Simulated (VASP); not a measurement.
# TiO2 (Ima2) in VASP: a series of runs, part 2 of 2

VASP 6.6.1.

### Step 3. Single point, PBE+U (all O atoms moved +0.225 Å, as atom 3 along Cartesian [0 1 0])

Input file INCAR:

```
SYSTEM = TiO2
PREC = Accurate
ENCUT = 520
EDIFF = 1E-6
ISMEAR = 0
SIGMA = 0.05
LREAL = .False.
LASPH = .True.
NELM = 150
ALGO = Normal
ISIF = 2
LWAVE = .False.
LCHARG = .False.
LMAXMIX = 4
LDAU = .True.
LDAUTYPE = 2
LDAUL = 2 -1
LDAUU = 4 0
LDAUJ = 0 0
LDAUPRINT = 1
GGA = PE
NBANDS = 33
```

Input file KPOINTS:

```
Automatic mesh
0
Gamma
  8 8 8
  0 0 0
```

Input file POSCAR:

```
TiO2
1.0
   -1.9089353641      1.9089353641      4.8883612609
    1.9089353641     -1.9089353641      4.8883612609
    1.9089353641      1.9089353641     -4.8883612609
Ti O
2 4
Direct
    0.0000000000      0.0000000000      0.0000000000
    0.7500000000      0.2500000000      0.5000000000
    0.2642099490      0.2052765759      0.0589333731
    1.0142099490      0.4552765759      0.5589333731
    0.6036567972      0.0447234241      0.5589333731
    0.8536567972      0.7947234241      0.0589333731
```

Potentials or basis: VASP PAW PBE potentials, release 64 (Ti_sv, O).

On the command line:

```bash
> cat potpaw_PBE.64/Ti_sv/POTCAR potpaw_PBE.64/O/POTCAR > POTCAR
> mpirun -np 1 vasp_std > vasp.out
```

OUTCAR:

```text
SYSTEM = TiO2
   PREC = Accurate
   ENCUT = 520
   EDIFF = 1E-6
   ISMEAR = 0
   LREAL = .False.
   LASPH = .True.
   NELM = 150
   ISIF = 2
   GGA = PE

 ion  position               nearest neighbor table
   1  0.000  0.000  0.000-   5 1.74   4 1.97   4 1.97   6 2.02   3 2.02   5 2.18
   2  0.750  0.250  0.500-   3 1.74   6 1.97   6 1.97   5 2.02   4 2.02   3 2.18
   3  0.264  0.205  0.059-   2 1.74   1 2.02   2 2.18
   4  0.014  0.455  0.559-   1 1.97   1 1.97   2 2.02
   5  0.604  0.045  0.559-   1 1.74   2 2.02   1 2.18
   6  0.854  0.795  0.059-   2 1.97   2 1.97   1 2.02

  LATTYP: Found a body centered tetragonal cell.
 ALAT       =     3.8178707282
 C/A-ratio  =     2.5607788262

  Lattice vectors:

 A1 = (  -1.9089353641,   1.9089353641,   4.8883612609)
 A2 = (   1.9089353641,  -1.9089353641,   4.8883612609)
 A3 = (   1.9089353641,   1.9089353641,  -4.8883612609)

Analysis of symmetry for initial positions (statically):
=====================================================================
 Subroutine PRICEL returns:
 Original cell was already a primitive cell.

 Routine SETGRP: Setting up the symmetry group for a
 body centered tetragonal supercell.

 Subroutine GETGRP returns: Found  4 space group operations
 (whereof  2 operations were pure point group operations)
 out of a pool of 16 trial point group operations.

The static configuration has the point symmetry C_1h.
 The point group associated with its full space group is C_2v.

Analysis of symmetry for dynamics (positions and initial velocities):
=====================================================================
 Subroutine PRICEL returns:
 Original cell was already a primitive cell.

 Routine SETGRP: Setting up the symmetry group for a
 body centered tetragonal supercell.

 Subroutine GETGRP returns: Found  4 space group operations
 (whereof  2 operations were pure point group operations)
 out of a pool of 16 trial point group operations.

The dynamic configuration has the point symmetry C_1h.
 The point group associated with its full space group is C_2v.

 Subroutine INISYM returns: Found  4 space group operations
 (whereof  2 operations are pure point group operations),
 and found     1 'primitive' translations

----------------------------------------------------------------------------------------

                                     Primitive cell

  volume of cell :      71.2534

  direct lattice vectors                    reciprocal lattice vectors
    -1.908935364  1.908935364  4.888361261     0.000000000  0.261926103  0.102283766
     1.908935364 -1.908935364  4.888361261     0.261926103  0.000000000  0.102283766
[... 162 lines left out ...]
  o =  0.1320  v =  0.0000  0.0000  0.0000  0.0000  0.0000 -0.9138  0.0000  0.0000  0.4061  0.0000      0.0000  0.0000  0.0000  0.0000  0.0000  0.0000  0.0000  0.0000  0.0000  0.0000
  o =  0.1320  v = -0.9138  0.0000  0.0000  0.4061  0.0000  0.0000  0.0000  0.0000  0.0000  0.0000      0.0000  0.0000  0.0000  0.0000  0.0000  0.0000  0.0000  0.0000  0.0000  0.0000
  o =  0.2303  v =  0.0000  0.0000  0.0000  0.0000  0.0000  0.0000  0.0547  0.9202 -0.0000 -0.3875      0.0000  0.0000  0.0000  0.0000  0.0000  0.0000  0.0000  0.0000  0.0000  0.0000
  o =  0.2303  v =  0.0000  0.0547  0.9202 -0.0000 -0.3875  0.0000  0.0000  0.0000  0.0000  0.0000      0.0000  0.0000  0.0000  0.0000  0.0000  0.0000  0.0000  0.0000  0.0000  0.0000
  o =  0.2822  v =  0.0000  0.2878  0.3571 -0.0000  0.8886  0.0000  0.0000  0.0000  0.0000  0.0000      0.0000  0.0000  0.0000  0.0000  0.0000  0.0000  0.0000  0.0000  0.0000  0.0000
  o =  0.2822  v =  0.0000  0.0000  0.0000  0.0000  0.0000  0.0000  0.2878  0.3571 -0.0000  0.8886      0.0000  0.0000  0.0000  0.0000  0.0000  0.0000  0.0000  0.0000  0.0000  0.0000

atom =   2  type =  1  l = 2

 onsite density matrix

spin component  1

  0.1241  0.0000  0.0000  0.0177  0.0000
  0.0000  0.1315 -0.0226 -0.0000 -0.0397
  0.0000 -0.0226  0.2340  0.0000  0.0120
  0.0177 -0.0000  0.0000  0.0921 -0.0000
  0.0000 -0.0397  0.0120 -0.0000  0.2645

spin component  2

  0.1241  0.0000  0.0000  0.0177  0.0000
  0.0000  0.1315 -0.0226 -0.0000 -0.0397
  0.0000 -0.0226  0.2340  0.0000  0.0120
  0.0177 -0.0000  0.0000  0.0921 -0.0000
  0.0000 -0.0397  0.0120 -0.0000  0.2645

 occupancies and eigenvectors

  o =  0.0843  v = -0.4061  0.0000  0.0000  0.9138  0.0000  0.0000  0.0000  0.0000  0.0000  0.0000      0.0000  0.0000  0.0000  0.0000  0.0000  0.0000  0.0000  0.0000  0.0000  0.0000
  o =  0.0843  v =  0.0000  0.0000  0.0000  0.0000  0.0000 -0.4061  0.0000  0.0000  0.9138  0.0000      0.0000  0.0000  0.0000  0.0000  0.0000  0.0000  0.0000  0.0000  0.0000  0.0000
  o =  0.1175  v =  0.0000 -0.9561 -0.1601  0.0000 -0.2453  0.0000  0.0000  0.0000  0.0000  0.0000      0.0000  0.0000  0.0000  0.0000  0.0000  0.0000  0.0000  0.0000  0.0000  0.0000
  o =  0.1175  v =  0.0000  0.0000  0.0000  0.0000  0.0000  0.0000 -0.9561 -0.1601  0.0000 -0.2453      0.0000  0.0000  0.0000  0.0000  0.0000  0.0000  0.0000  0.0000  0.0000  0.0000
  o =  0.1320  v =  0.0000  0.0000  0.0000  0.0000  0.0000 -0.9138  0.0000 -0.0000 -0.4061  0.0000      0.0000  0.0000  0.0000  0.0000  0.0000  0.0000  0.0000  0.0000  0.0000  0.0000
  o =  0.1320  v = -0.9138  0.0000 -0.0000 -0.4061  0.0000  0.0000  0.0000  0.0000  0.0000  0.0000      0.0000  0.0000  0.0000  0.0000  0.0000  0.0000  0.0000  0.0000  0.0000  0.0000
  o =  0.2303  v =  0.0000  0.0000  0.0000  0.0000  0.0000  0.0000 -0.0547  0.9202 -0.0000 -0.3875      0.0000  0.0000  0.0000  0.0000  0.0000  0.0000  0.0000  0.0000  0.0000  0.0000
  o =  0.2303  v =  0.0000 -0.0547  0.9202 -0.0000 -0.3875  0.0000  0.0000  0.0000  0.0000  0.0000      0.0000  0.0000  0.0000  0.0000  0.0000  0.0000  0.0000  0.0000  0.0000  0.0000
  o =  0.2822  v =  0.0000  0.2878 -0.3571  0.0000 -0.8886  0.0000  0.0000  0.0000  0.0000  0.0000      0.0000  0.0000  0.0000  0.0000  0.0000  0.0000  0.0000  0.0000  0.0000  0.0000
  o =  0.2822  v =  0.0000  0.0000  0.0000  0.0000  0.0000  0.0000  0.2878 -0.3571  0.0000 -0.8886      0.0000  0.0000  0.0000  0.0000  0.0000  0.0000  0.0000  0.0000  0.0000  0.0000

 number of electron      47.9999994 magnetization

 Free energy of the ion-electron system (eV)
  ---------------------------------------------------
  ext. energy  EPLUGINS =         0.00000000
  ---------------------------------------------------
  free energy    TOTEN  =       -47.92077442 eV

  energy without entropy =      -47.92077442  energy(sigma->0) =      -47.92077442

 E-fermi :   3.4980     XC(G=0): -10.4950

 val. band max:        3.1032549017   @ k =  -0.3750   0.3750   0.0000
 cond. band min:       6.1261517018   @ k =   0.5000   0.5000   0.5000
 fundamental gap:      3.0228968001
 Fermi energy:         3.4980053865

 k-point     1 :       0.0000    0.0000    0.0000
  band No.  band energies     occupation
      1     -54.0473      2.00000
      2     -54.0015      2.00000
      3     -30.4400      2.00000
      4     -30.3447      2.00000
      5     -30.2681      2.00000
      6     -30.1797      2.00000
[... 853 lines left out ...]
     32       9.5138      0.00000
     33      10.2721      0.00000

 [... further k-points ...]

------------------------ aborting loop because EDIFF is reached ----------------------------------------

  FORCE on cell =-STRESS in cart. coord.  units (eV):
  Direction    XX          YY          ZZ          XY          YZ          ZX
  --------------------------------------------------------------------------------------
  -------------------------------------------------------------------------------------
  Total        1.1729929     10.0690243      2.4400672      0.0000000      0.0000000      0.0000000
  in kB       26.3754718    226.4082458     54.8664207      0.0000000      0.0000000      0.0000000
  external PRESSURE =     102.5500461 kB  Pullay stress =       0.0000000 kB

 VOLUME and BASIS-vectors are now :
 -----------------------------------------------------------------------------
  energy-cutoff  :      520.00
  volume of cell :       71.25
      direct lattice vectors                 reciprocal lattice vectors
    -1.908935364  1.908935364  4.888361261     0.000000000  0.261926103  0.102283766
     1.908935364 -1.908935364  4.888361261     0.261926103  0.000000000  0.102283766
     1.908935364  1.908935364 -4.888361261     0.261926103  0.261926103  0.000000000

 POSITION                                       TOTAL-FORCE (eV/Angst)
 -----------------------------------------------------------------------------------
      0.00000      0.00000      0.00000         0.000000      3.208951     -1.033098
     -0.00000      1.90894      2.44418        -0.000000      3.208951      1.033098
      0.00000      0.22500      2.00693         0.000000     -2.732404     -0.225774
      1.90894      0.22500     -0.43725        -0.000000     -0.476547      0.199968
     -0.00000      2.13394      0.43725         0.000000     -2.732404      0.225774
     -0.00000      0.22500      7.76979        -0.000000     -0.476547     -0.199968
 -----------------------------------------------------------------------------------
    total drift:                               -0.000000      0.000205      0.000001

  FREE ENERGIE OF THE ION-ELECTRON SYSTEM (eV)
  ---------------------------------------------------
  free  energy   TOTEN  =       -47.9207744209 eV

  energy  without entropy=      -47.9207744209  energy(sigma->0) =      -47.92077442
```

Wall time 3.6 min (1 thread of AMD EPYC 9R45 (Zen 5), shared host); peak memory 0.34 GiB.

What came out:

```
Free energy            : -47.9208 eV
Pressure               : 10.3 GPa
Largest force          : 3.371 eV/Å
Band gap on the k mesh : 3.02 eV (least direct gap 3.13 eV)
```

Forces on the atoms (eV/Å):
```
Ti   0.000  3.209 -1.033
Ti   0.000  3.209  1.033
O    0.000 -2.732 -0.226
O    0.000 -0.477  0.200
O    0.000 -2.732  0.226
O    0.000 -0.477 -0.200
```

Levels at points of the mesh, in eV from the valence-band top:
```tsv
k point	band 21	band 22	band 23	band 24	band 25	band 26	band 27	band 28
(0.00, 0.00, 0.00)	-0.96	-0.86	-0.69	-0.25	3.36	3.61	4.30	4.78
(0.50, 0.00, 0.00)	-1.50	-0.72	-0.55	-0.50	3.75	3.99	4.17	4.39
(0.00, 0.50, 0.00)	-1.38	-0.96	-0.87	-0.75	3.84	4.04	4.50	4.53
(0.50, 0.50, 0.00)	-1.76	-1.76	-0.03	-0.03	3.96	3.96	4.50	4.50
(0.50, 0.50, 0.50)	-1.12	-1.09	-0.59	-0.10	3.02	3.89	4.50	4.52
```

Eigenvalues of the final occupation matrices:
| site | spin | trace | eigenvalues |
| --- | --- | --- | --- |
| site 1 d | 1 | 0.85 | 0.08 0.12 0.13 0.23 0.28 |
| site 1 d | 2 | 0.85 | 0.08 0.12 0.13 0.23 0.28 |
| site 2 d | 1 | 0.85 | 0.08 0.12 0.13 0.23 0.28 |
| site 2 d | 2 | 0.85 | 0.08 0.12 0.13 0.23 0.28 |

Caveat: the cell differs from its parent crystal (all O atoms moved +0.225 Å, as atom 3 along Cartesian [0 1 0]); the stress differs along the axes, from 3 to 23 GPa; forces of over 1 eV/Å act on the atoms, so gaps and moduli don't describe the material at rest. A k mesh can miss the band edges.
